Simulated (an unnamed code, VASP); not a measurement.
## CaO: VASP beside the unnamed code

File INCAR:

```
SYSTEM = CaO
ALGO = Normal
EDIFF = 1E-6
ENCUT = 520
GGA = PE
ISIF = 2
ISMEAR = 0
LASPH = .True.
LCHARG = .True.
LELF = .True.
LREAL = .False.
LVHAR = .True.
LWAVE = .False.
NBANDS = 15
NELM = 60
PREC = Accurate
SIGMA = 0.05
```

Contents of KPOINTS:

```
k-points
0
Gamma
  9 9 9
  0 0 0
```

Contents of POSCAR:

```
CaO
1.0
    0.0000000000      2.4490000000      2.4490000000
    2.4490000000      0.0000000000      2.4490000000
    2.4490000000      2.4490000000      0.0000000000
Ca O
1 1
Direct
    0.0000000000      0.0000000000      0.0000000000
    0.5000000000      0.5000000000      0.5000000000
```

Input for the unnamed code:

```yaml
crystal:
  lattice:
    - [0.0, 2.449, 2.449]
    - [2.449, 0.0, 2.449]
    - [2.449, 2.449, 0.0]
  atoms:
    - { symbol: Ca, position: [0.0, 0.0, 0.0] }
    - { symbol: O, position: [0.5, 0.5, 0.5] }
kpoints:
  mp_grid: { grid: [9, 9, 9] }
scf:
  occupations: { method: gaussian, width: 0.05 }
hamiltonian:
  xc: pbe
  pseudopotentials: { kind: all_electron, lapw: { basis_error: 0.00025 } }
output:
  forces: true
  stress: true
  eigenvalues: true
```

Alike in both runs: task single point; functional PBE; k mesh 9 × 9 × 9; occupations gaussian, width 0.05 eV; no spin polarisation.

|  | VASP | unnamed code |
| --- | --- | --- |
| version | VASP 6.6.1 | unnamed code |
| potentials or method | VASP PAW PBE potentials, release 64 (Ca_sv, O), cutoff 520 eV | all-electron LAPW, scalar-relativistic |

|  | VASP | unnamed code | unnamed code less VASP |
| --- | --- | --- | --- |
| gap on the k mesh at the Fermi level (eV) | 3.70 | 3.71 | +0.014 |
| pressure (GPa) | -3.6 | -4.0 | -0.43 |

The unnamed code ran all-electron here, and VASP with PAW potentials.

Run times:

|  | VASP | unnamed code |
| --- | --- | --- |
| wall time | not given | 6.7 s |
| run on | 1 core | 1 thread |
| processor | Intel Xeon Platinum 8259CL (Skylake/Cascade Lake) | Arm Neoverse V1 |
| launch command | `mpirun -np 1 vasp_std > vasp.out` | `dft run input.yaml --threads 1 --pin off --max-ram 2048MiB --backend cpu --events-out ev --progress --plain --runs-dir out` |

Each time is that of a single run on a host shared with other jobs, which can slow it. A run may also have computed things that aren't shown. The unnamed code was a development build.
